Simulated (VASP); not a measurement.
## Ru: single point with r2SCAN+rVV10

Ru, a slab with vacuum:

```xyz
4
Lattice="2.6959 0.0000 0.0000 -1.3479 2.3347 0.0000 0.0000 0.0000 27.8835" Properties=species:S:1:pos:R:3 pbc="T T T"
Ru    0.0000    1.5565    6.0000
Ru    1.3479    0.7782    8.0668
Ru    0.0000    1.5565   10.1850
Ru    1.3479    0.7782   12.2816
```

```yaml
Program: VASP 6.6.1
Task: single point
Functional: r2SCAN
Dispersion: rVV10
Potentials_or_basis: VASP PAW PBE potentials, release 64 (Ru_pv)
Cutoff: 440 eV
k_mesh: 18 × 18 × 1
Occupations: methfessel-paxton, width 0.1 eV
Spin: no spin polarisation
```

```
Largest force          : 0.421 eV/Å
Band gap on the k mesh : zero (bands 28 and 29 overlap by 2.56 eV)
```

Forces in eV/Å, atoms in the order of the input:
```
Ru   0.000  0.000 -0.042
Ru   0.000  0.000 -0.128
Ru   0.000  0.000  0.421
Ru   0.000  0.000 -0.251
```

Levels at points of the mesh, in eV from the Fermi level:
```tsv
k point	band 25	band 26	band 27	band 28	band 29	band 30	band 31	band 32
(0.00, 0.00, 0.00)	-2.16	-2.16	-1.81	-0.95	-0.95	0.10	0.13	0.13
(0.50, 0.00, 0.00)	0.12	0.15	1.18	1.47	1.50	1.68	2.07	2.11
```

Wall time 40 min on 1 thread of Oxide Virtual Turin-like Processor, on a shared host, peak memory 0.51 GiB.

Caveat: the PAW data sets were made with another functional, which shifts forces and pressure a little.
